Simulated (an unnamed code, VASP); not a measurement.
**InAs: VASP beside the unnamed code**

File POSCAR:

```
InAs
1.0
    0.0000000000      2.8749454816      3.4499345780
    2.8749454816      0.0000000000      3.4499345780
    2.8749454816      2.8749454816      0.0000000000
In As
1 1
Direct
    0.0000000000      0.0000000000      0.0000000000
    0.7500000000      0.7500000000      0.7500000000
```

INCAR.step1

```
SYSTEM = InAs
PREC = Accurate
ENCUT = 520
ISMEAR = 0
SIGMA = 0.03
LREAL = .False.
LASPH = .True.
NELM = 60
NBANDS = 16
GGA = PE
ALGO = Normal
EDIFF = 1E-4
LWAVE = .True.
LCHARG = .False.
```

The input INCAR.step2:

```
SYSTEM = InAs
PREC = Accurate
ENCUT = 520
EDIFF = 1E-6
ISMEAR = 0
SIGMA = 0.03
LREAL = .False.
LASPH = .True.
NELM = 60
ALGO = Normal
ISIF = 2
LWAVE = .False.
LCHARG = .False.
METAGGA = R2SCAN
LMIXTAU = .True.
NBANDS = 16
ISTART = 1
```

KPOINTS

```
Automatic mesh
0
Gamma
  10 10 10
  0 0 0
```

Input for the unnamed code:

```yaml
crystal:
  lattice:
    - [0.0, 2.8749454816, 3.449934578]
    - [2.8749454816, 0.0, 3.449934578]
    - [2.8749454816, 2.8749454816, 0.0]
  atoms:
    - { symbol: In, position: [0.0, 0.0, 0.0] }
    - { symbol: As, position: [0.75, 0.75, 0.75] }
basis:
  ecutwfc: 500
kpoints:
  mp_grid: { grid: [10, 10, 10] }
hamiltonian:
  xc: r2scan
scf:
  occupations: { method: gaussian, width: 0.03 }
output:
  forces: true
  stress: true
  eigenvalues: true
```

Alike in both runs: task single point; functional r2SCAN; k mesh 10 × 10 × 10; occupations gaussian, width 0.03 eV; no spin polarisation.

```csv
,VASP,unnamed code
version,VASP 6.6.1,unnamed code
potentials or method,"VASP PAW PBE potentials, release 64 (In_d, As)","scalar-relativistic, plane waves, PAW"
plane-wave cutoff (eV),520,500
valence electrons in the cell,18,28
```

|  | VASP | unnamed code | unnamed code less VASP |
| --- | --- | --- | --- |
| gap on the k mesh at the Fermi level (eV) | none | none | - |
| pressure (GPa) | -0.5 | -0.5 | 0.00 |
| traceless stress, the component that is largest in VASP (GPa) | -6.28 | -6.27 | +0.010 |

VASP's potentials were made for PBE, not for r2SCAN. A gap of «none» marks a metal or a gap that the smearing closes. VASP's potentials hold 18 valence electrons a cell and the unnamed code's 28, so a difference there can come from the potentials and not from the codes.

How long it took:

- unnamed code: 43 s of wall time on 1 thread of an Intel Xeon at 2.5 GHz (Skylake/Cascade Lake), started by `dft run input.yaml --threads 1 --pin off --max-ram 2560MiB --backend cpu --events-out ev --progress --plain --runs-dir out`.

Each time is that of a single run on a host shared with other jobs, which can slow it. A run may also have computed things that aren't shown. The unnamed code was a development build. These times show the scale of the cost.
